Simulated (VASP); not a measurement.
# HfTe2H in VASP: notebook

The runs below take HfTe2H through single point, with PBE+D3(BJ).

Program: VASP 6.6.1. These are calculated values, not measurements. Logs are shortened: lines on timing, memory, paths and dates and some standing lists are left out, and cuts for length are marked.

### 1 The cell of the first run

The cell holds a slab with vacuum, 4 atoms: a = 3.866 Å, b = 3.866 Å, c = 20.709 Å, α = 90.00°, β = 90.00°, γ = 120.00°.

### 2 Single point, PBE+D3(BJ), collinear spin

The input, INCAR:

```
PREC     = Accurate       # precision mode
ENCUT    = 400            # plane-wave cutoff, eV
EDIFF    = 1E-6           # SCF threshold, eV
ISMEAR   = 0              # smearing method
SIGMA    = 0.05           # smearing width, eV
LREAL    = F              # projectors in reciprocal space
LASPH    = T              # aspherical terms in the spheres
NELM     = 200            # most SCF steps
ALGO     = Normal         # electronic algorithm
ISIF     = 2              # what is computed and relaxed
LWAVE    = F              # write WAVECAR
LCHARG   = F              # write CHGCAR
ISPIN    = 2              # spin polarisation
MAGMOM   = 0 0 0 1        # initial moments
LORBIT   = 11             # projections on sites
LMAXMIX  = 4              # l up to which the mixer works
LDIPOL   = T            
IDIPOL   = 3            
DIPOL    = 0.5 0.5 0.341
GGA      = PE             # functional
IVDW     = 12             # dispersion correction
NBANDS   = 24             # bands
GGA_COMPAT= F            
NELMDL   = -8
```

The input, KPOINTS:

```
Automatic mesh
0
Gamma
  9 9 1
```

The input, POSCAR:

```
HfTe2H
1.0
    3.8655174098      0.0000000000      0.0000000000
   -1.9327587049      3.3476362757      0.0000000000
    0.0000000000      0.0000000000     20.7091257610
Hf Te H
1 2 1
Direct
    0.0000000000      0.0000000000      0.2827044921
    0.3333333333      0.6666666667      0.3722574217
    0.3333333333      0.6666666667      0.1931515626
    0.3333333333      1.1666666667      0.5171210936
```

Potentials or basis: VASP PAW PBE potentials, release 64 (Hf_pv, Te, H).

Launch:

```
> cat potpaw_PBE.64/Hf_pv/POTCAR potpaw_PBE.64/Te/POTCAR potpaw_PBE.64/H/POTCAR > POTCAR
> mpirun -np 1 vasp_std > vasp.out
```

OUTCAR:

```text
PREC = Accurate
   ENCUT = 400
   EDIFF = 1E-6
   ISMEAR = 0
   LREAL = F
   LASPH = T
   NELM = 200
   ISIF = 2
   ISPIN = 2
   LORBIT = 11
   GGA = PE
   IVDW = 12
   NELMDL = -8
 IVDW          = 12

 ion  position               nearest neighbor table
   1  0.000  0.000  0.283-   3 2.90   3 2.90   3 2.90   2 2.90   2 2.90   2 2.90
   2  0.333  0.667  0.372-   1 2.90   1 2.90   1 2.90
   3  0.333  0.667  0.193-   1 2.90   1 2.90   1 2.90
   4  0.333  0.167  0.517-

  LATTYP: Found a hexagonal cell.
 ALAT       =     3.8655174098
 C/A-ratio  =     5.3574007217

  Lattice vectors:

 A1 = (   3.8655174098,   0.0000000000,   0.0000000000)
 A2 = (  -1.9327587049,   3.3476362757,   0.0000000000)
 A3 = (   0.0000000000,   0.0000000000,  20.7091257610)

Analysis of symmetry for initial positions (statically):
=====================================================================
 Subroutine PRICEL returns:
 Original cell was already a primitive cell.

 Routine SETGRP: Setting up the symmetry group for a
 hexagonal supercell.

 Subroutine GETGRP returns: Found  2 space group operations
 (whereof  2 operations were pure point group operations)
 out of a pool of 24 trial point group operations.

The static configuration has the point symmetry C_1h.

Analysis of symmetry for dynamics (positions and initial velocities):
=====================================================================
 Subroutine PRICEL returns:
 Original cell was already a primitive cell.

 Routine SETGRP: Setting up the symmetry group for a
 hexagonal supercell.

 Subroutine GETGRP returns: Found  2 space group operations
 (whereof  2 operations were pure point group operations)
 out of a pool of 24 trial point group operations.

The dynamic configuration has the point symmetry C_1h.

Analysis of structural, dynamic, and magnetic symmetry:
=====================================================================
 Subroutine PRICEL returns:
 Original cell was already a primitive cell.

 Routine SETGRP: Setting up the symmetry group for a
 hexagonal supercell.

 Subroutine GETGRP returns: Found  2 space group operations
 (whereof  2 operations were pure point group operations)
 out of a pool of 24 trial point group operations.

The overall configuration has the point symmetry C_1h.

 Subroutine INISYM returns: Found  2 space group operations
 (whereof  2 operations are pure point group operations),
 and found     1 'primitive' translations

[... 131 lines left out ...]
  volume of cell :      267.98
 maximum number of plane-waves:      4915
 NGX is ok and might be reduce to    28
   NGX = 13   NGY = 13   NGZ = 67

 dipolmoment           0.000000      0.000000     -0.000500 electrons x Angstroem

 number of electron      22.9999998 magnetization       1.0000040

 dipolmoment           0.000000      0.000000      0.005345 electrons x Angstroem

 Free energy of the ion-electron system (eV)
  ---------------------------------------------------
  ext. energy  EPLUGINS =         0.00000000
  ---------------------------------------------------
  free energy    TOTEN  =       -19.39734799 eV

  energy without entropy =      -19.39734329  energy(sigma->0) =      -19.39734564

 E-fermi :  -1.6972     XC(G=0):  -4.0442

 val. band max:       -1.8140719272   @ k =   0.0000   0.0000   0.0000
 cond. band min:      -1.5685946829   @ k =   0.0000   0.4444   0.0000
 fundamental gap:      0.2454772443
 Fermi energy:        -1.6972177285

 spin component 1

 k-point     1 :       0.0000    0.0000    0.0000
  band No.  band energies     occupation
      1     -32.8051      1.00000
      2     -32.8050      1.00000
      3     -32.7226      1.00000
      4     -13.3672      1.00000
      5     -12.3487      1.00000
      6      -6.1104      1.00000
[... 613 lines left out ...]
     22       6.0113      0.00000
     23       6.3518      0.00000

 [... further k-points ...]

 spin component 2

 k-point     1 :       0.0000    0.0000    0.0000
  band No.  band energies     occupation
      1     -32.8005      1.00000
      2     -32.7995      1.00000
      3     -32.7164      1.00000
      4     -13.3617      1.00000
      5     -12.3446      1.00000
      6      -6.0553      1.00000
[... 613 lines left out ...]
     22       6.4564      0.00000
     23       6.7619      0.00000

 [... further k-points ...]

 [bands above 23 left out]

------------------------ aborting loop because EDIFF is reached ----------------------------------------

 vacuum level on the upper side and lower side of the slab       (xc-potential included)        -0.168        -0.241

 Edisp (eV)   -0.96813

 E8    (eV) :    -0.4794

  FORCE on cell =-STRESS in cart. coord.  units (eV):
  Direction    XX          YY          ZZ          XY          YZ          ZX
  --------------------------------------------------------------------------------------
  -------------------------------------------------------------------------------------
  Total      -0.18950    -0.18697    -0.32841    -0.00219    -0.00070    -0.00122
  in kB      -1.13297    -1.11782    -1.96343    -0.01312    -0.00420    -0.00727
  external pressure =       -1.40 kB  Pullay stress =        0.00 kB

 VOLUME and BASIS-vectors are now :
 -----------------------------------------------------------------------------
  energy-cutoff  :      400.00
  volume of cell :      267.98
      direct lattice vectors                 reciprocal lattice vectors
     3.865517410  0.000000000  0.000000000     0.258697580  0.149359118  0.000000000
    -1.932758705  3.347636276  0.000000000     0.000000000  0.298718235  0.000000000
     0.000000000  0.000000000 20.709125761     0.000000000  0.000000000  0.048287891

 POSITION                                       TOTAL-FORCE (eV/Angst)
 -----------------------------------------------------------------------------------
      0.00000      0.00000      5.85456        -0.000936     -0.000541      0.011922
     -0.00000      2.23176      7.70913        -0.002213     -0.001278      0.009899
     -0.00000      2.23176      4.00000         0.001845      0.001065      0.024713
      0.96638      0.55794     10.70913         0.001304      0.000753     -0.046534
 -----------------------------------------------------------------------------------
    total drift:                               -0.000008     -0.000005      0.000076

  FREE ENERGIE OF THE ION-ELECTRON SYSTEM (eV)
  ---------------------------------------------------
  free  energy   TOTEN  =       -20.3654814581 eV

  energy  without entropy=      -20.3654767557  energy(sigma->0) =      -20.36547911

 vacuum level on the upper side and lower side of the slab         3.484         3.405

 total charge

# of ion       s       p       d       tot
------------------------------------------
    1        0.295   6.379   1.486   8.160
    2        1.374   2.042   0.033   3.448
    3        1.373   2.045   0.032   3.451
    4        0.381   0.000   0.000   0.381
--------------------------------------------------
tot          3.423  10.465   1.551  15.439

 magnetization (x)

# of ion       s       p       d       tot
------------------------------------------
    1        0.000   0.001   0.009   0.011
    2        0.003   0.003   0.000   0.006
    3        0.000   0.004   0.000   0.004
    4        0.377   0.000   0.000   0.377
--------------------------------------------------
tot          0.381   0.008   0.009   0.398
```

Run time: 13 min. Hardware: 1 thread of Oxide Virtual Turin-like, shared host; peak memory 0.48 GiB.

Results:

* Free energy: -20.3655 eV
* Largest force: 0.047 eV/Å
* Band gap on the k mesh: 0.25 eV (least direct gap 0.66 eV)
* Net moment: 1.00 μB per cell
* Site moments: Hf +0.01; Te +0.01, +0.00; H +0.38 μB
* Valence electrons inside the program's atomic spheres: Hf 8.16; Te 3.45; H 0.38
* Dispersion energy per atom: -0.242 eV

Forces in eV/Å, atoms in the order of the input:
```
Hf  -0.001 -0.001  0.012
Te  -0.002 -0.001  0.010
Te   0.002  0.001  0.025
H    0.001  0.001 -0.047
```

Levels at points of the mesh, in eV from the valence-band top:
Spin up:
```csv
k point,band 9,band 10,band 11,band 12,band 13,band 14,band 15,band 16
"(0.00, 0.00, 0.00)",-0.92,-0.71,-0.01,-0.01,1.42,3.35,3.36,3.51
```
Spin down:
| k point | band 8 | band 9 | band 10 | band 11 | band 12 | band 13 | band 14 | band 15 |
| --- | --- | --- | --- | --- | --- | --- | --- | --- |
| (0.00, 0.00, 0.00) | -0.91 | -0.91 | 0.00 | 0.00 | 1.27 | 2.79 | 3.36 | 3.36 |

Caveat: spin-orbit coupling is left out, which moves the levels of the heavy elements.

### 3 Single point, PBE+D3(BJ), collinear spin

The input, INCAR:

```
SYSTEM = HfTe2H
PREC = Accurate ; ENCUT = 400
EDIFF = 1E-6 ; ISMEAR = 0
SIGMA = 0.05 ; LREAL = .False.
LASPH = .True. ; NELM = 200
ALGO = Normal ; ISIF = 2
LWAVE = .False. ; LCHARG = .False.
ISPIN = 2 ; MAGMOM = 0 0 0 1
LORBIT = 11 ; LMAXMIX = 4
LDIPOL = .True. ; IDIPOL = 3
DIPOL = 0.5 0.5 0.341 ; GGA = PE
IVDW = 12 ; NBANDS = 24
GGA_COMPAT = .False. ; NELMDL = -8
```

The input, KPOINTS:

```
Automatic mesh
0
Gamma
  9 9 1
  0 0 0
```

Edit POSCAR of step 2 so:

```diff
@@ -11,2 +11,2 @@
     0.3333333333      0.6666666667      0.1931515626
-    0.3333333333      1.1666666667      0.5171210936
+    0.5000000000      1.0000000000      0.5171210936
```

Potentials or basis: VASP PAW PBE potentials, release 64 (Hf_pv, Te, H).

Launch:

```
> cat potpaw_PBE.64/Hf_pv/POTCAR potpaw_PBE.64/Te/POTCAR potpaw_PBE.64/H/POTCAR > POTCAR
> mpirun -np 1 vasp_std > vasp.out
```

It took 15 min on 1 thread of Oxide Virtual Turin-like, shared host; peak memory 0.48 GiB.

It converged, with:

| Property | Result |
| --- | --- |
| Free energy | -20.3622 eV |
| Largest force | 0.051 eV/Å |
| Band gap on the k mesh | 0.24 eV (least direct gap 0.65 eV) |
| Net moment | 1.00 μB per cell |
| Site moments | Hf +0.02; Te +0.01; H +0.37 μB |
| Valence electrons inside the program's atomic spheres | Hf 8.16; Te 3.45; H 0.38 |
| Dispersion energy per atom | -0.242 eV |

Forces on the atoms (eV/Å):
```
Hf   0.000 -0.007  0.021
Te   0.000 -0.007  0.006
Te   0.000  0.006  0.023
H    0.000  0.008 -0.050
```

Levels at points of the mesh, in eV from the valence-band top:
Spin up:
| k point | band 8 | band 9 | band 10 | band 11 | band 12 | band 13 | band 14 | band 15 | band 16 | band 17 |
| --- | --- | --- | --- | --- | --- | --- | --- | --- | --- | --- |
| (0.00, 0.00, 0.00) | -0.92 | -0.92 | -0.68 | -0.01 | -0.01 | 1.43 | 3.35 | 3.35 | 3.51 | 3.51 |
Spin down:
```csv
k point,band 9,band 10,band 11,band 12,band 13,band 14
"(0.00, 0.00, 0.00)",-0.91,0.00,0.00,1.23,2.60,3.36
```

Caveat: spin-orbit coupling is left out, which moves the levels of the heavy elements.
